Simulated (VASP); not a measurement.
Write the native input for VASP 6.6.1 that does the following.

```yaml
Task: single point
Functional: revPBE
Dispersion: D3(BJ)
Potentials_or_basis: VASP PAW PBE potentials, release 64 (As)
Cutoff: 400 eV
k_mesh: 12 × 12 × 1
Occupations: gaussian, width 0.03 eV
Spin: no spin polarisation
Dipole_correction: yes
Further_INCAR_settings: ALGO = Normal; EDIFF = 1e-06; NBANDS = 12; NELMDL = -8
```

The structure of As lies in POSCAR:

```
As
1.0
    3.5650563891      0.0000000000      0.0000000000
   -1.7825281945      3.0874293989      0.0000000000
    0.0000000000      0.0000000000     26.6000000028
As
2
Direct
    0.3333333333      0.6666666667      0.2630698106
    0.6666666667      0.3333333333      0.3158775577
```

One way to write it, as run:

INCAR

```
ALGO = Normal
DIPOL = 0.5 0.5 0.289
EDIFF = 1E-6
ENCUT = 400
GGA = RE
GGA_COMPAT = False
IDIPOL = 3
ISIF = 2
ISMEAR = 0
IVDW = 12
LASPH = True
LCHARG = False
LDIPOL = True
LREAL = False
LWAVE = False
NBANDS = 12
NELM = 120
NELMDL = -8
PREC = Accurate
SIGMA = 0.03
```

KPOINTS

```
k-points
0
Gamma
  12 12 1
```

Potentials or basis: VASP PAW PBE potentials, release 64 (As).

The run is started by

```bash
$ cat potpaw_PBE.64/As/POTCAR > POTCAR
$ mpirun -np 1 vasp_std > vasp.out
```

Results of the run:

```
Largest force              : 0.079 eV/Å
Band gap on the k mesh     : 1.56 eV (least direct gap 2.11 eV)
Dispersion energy per atom : -0.433 eV
```

Caveat: the PAW data sets were made with another functional, which shifts forces and pressure a little.

Wall time 75 s on 1 thread of Intel Xeon 8481C, with other jobs on the host, peak memory 0.31 GiB.
